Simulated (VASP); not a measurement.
The system is Zn5O3.

```
Zn O
1.0
     3.20000    0.00000    0.00000
    -1.60000    2.77128    0.00000
     0.00000    0.00000   11.70000
Zn O
5 3
Direct
  0.33333 0.66667 0.19700
  0.00000 0.00000 0.00000
  0.33333 0.66667 0.80300
  0.66667 0.33333 0.61100
  0.66667 0.33333 0.38900
  0.00000 0.00000 0.19700
  0.33333 0.66667 0.00000
  0.00000 0.00000 0.80300
```

| Quantity | Value |
| --- | --- |
| Program | VASP 6.6.1 |
| Task | relaxation of cell and atoms |
| Functional | PBE |
| Potentials or basis | VASP PAW PBE potentials, release 64 (Zn, O_h) |
| Cutoff | 1340 eV |
| k mesh | 6 × 6 × 2 |
| Occupations | gaussian, width 0.2 eV |
| Spin | no spin polarisation |

At the start: pressure 19.4 GPa; volume 12.97 Å³/atom.

**Question.** How do energy, volume and symmetry change on relaxing?

**Answer.** Over 14 steps the energy falls by 131.3 meV/atom and the volume is 15.92 Å³/atom (+22.8 %); space group P-6m2 (No. 187, to 0.1 Å) before and after.

The path:
```
step  energy change (eV)  largest force (eV/Å)  pressure (GPa)  volume (Å³)
   1              0.0000                0.5354           19.42       103.76
   2             -0.7440                0.2848           -5.46       129.15
   3             -0.9246                0.3368            0.22       120.07
   4             -0.9245                0.3344           -0.05       120.41
   5             -0.9491                0.2635           -0.05       120.89
   6             -0.9973                0.1854           -0.01       122.27
   7             -0.9772                0.3789            0.64       124.83
   8             -1.0072                0.2688            0.18       123.28
   9             -1.0221                0.2113            0.17       124.21
  10             -1.0397                0.1093            0.20       126.81
  11             -1.0422                0.1050           -0.83       128.49
  12             -1.0429                0.1052           -0.52       127.95
  13             -1.0468                0.0853           -0.32       127.75
  14             -1.0505                0.0750            0.00       127.39
```

Final structure:
```xyz
8
Lattice="3.3429 0.0000 0.0000 -1.6714 2.8950 0.0000 0.0000 0.0000 13.1629" Properties=species:S:1:pos:R:3 pbc="T T T"
Zn    0.0000    1.9300    2.4517
Zn   -1.6714    2.8950    0.0000
Zn    0.0000    1.9300   10.7112
Zn    1.6714    0.9650    7.9320
Zn    1.6714    0.9650    5.2310
O     0.0000    0.0000    2.4288
O     0.0000    1.9300    0.0000
O     0.0000    0.0000   10.7342
```

Caveat: the k points lie up to 0.36 Å⁻¹ apart in the final cell, too coarse for converged energies and pressures of a metal; the volume moved by over 15 % at a fixed basis, so the end points are rough; the relaxation stopped at a loose force limit of 0.08 eV/Å, so its end isn't a converged minimum.

Timing: the PBE cell relaxation behind this (8 atoms in its input) needed 45 min on one MPI rank of Intel Xeon Platinum 8488C (Sapphire Rapids). Launch command: `mpirun -np 1 vasp_std > vasp.out`. The host was shared with other jobs, which can slow a run.
